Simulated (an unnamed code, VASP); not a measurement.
**MgO: VASP beside the unnamed code**

```
CELL_PARAMETERS angstrom
2.93802 0.00000 0.00000
-1.46901 2.54440 0.00000
0.00000 0.00000 2.67968
ATOMIC_POSITIONS crystal
Mg 0.00000 0.00000 0.00000
O 0.33333 0.66667 0.50000
```

Alike in both runs: functional B3LYP; k mesh 5 × 5 × 5; occupations fermi-dirac, width 0.05 eV; no spin polarisation.

|  | VASP | unnamed code |
| --- | --- | --- |
| version | VASP 6.6.1 | unnamed code |
| potentials or method | VASP PAW PBE potentials, release 64 (Mg, O) | unnamed-code PAW |
| plane-wave cutoff (eV) | 520 | 420 |
| valence electrons in the cell | 8 | 16 |
| task | single point | band structure |

|  | VASP | unnamed code | unnamed code less VASP |
| --- | --- | --- | --- |
| gap on the k mesh at the Fermi level (eV) | 5.16 | 5.17 | +0.009 |
| least direct gap on the mesh (eV) | 5.56 | 5.56 | +0.001 |
| pressure (GPa) | -3.7 | -3.4 | +0.26 |
| traceless stress, the component that is largest in VASP (GPa) | -1.27 | -1.23 | +0.047 |

VASP's potentials were made for PBE, not for B3LYP. The functional is the same, so the differences come from potentials, cutoffs and numerics. VASP's potentials hold 8 valence electrons a cell and the unnamed code's 16, so a difference there can come from the potentials and not from the codes.

The k mesh is coarse, so the values compare programs but aren't converged.

Cost of the runs:

|  | VASP | unnamed code |
| --- | --- | --- |
| wall time | not given | 41 s |
| run on | 1 core | 2 threads |
| processor | AMD EPYC 7R13 (Zen 3) | AMD EPYC 7R13 (Zen 3) |
| GPUs | none | 1 NVIDIA H100 GPU |
| launch command | `mpirun -np 1 vasp_std > vasp.out` | not recorded |

Each run was timed once on a host shared with other jobs, which can slow it. A run may also have computed things that aren't shown. The unnamed code was a development build. These times show the scale of the cost.
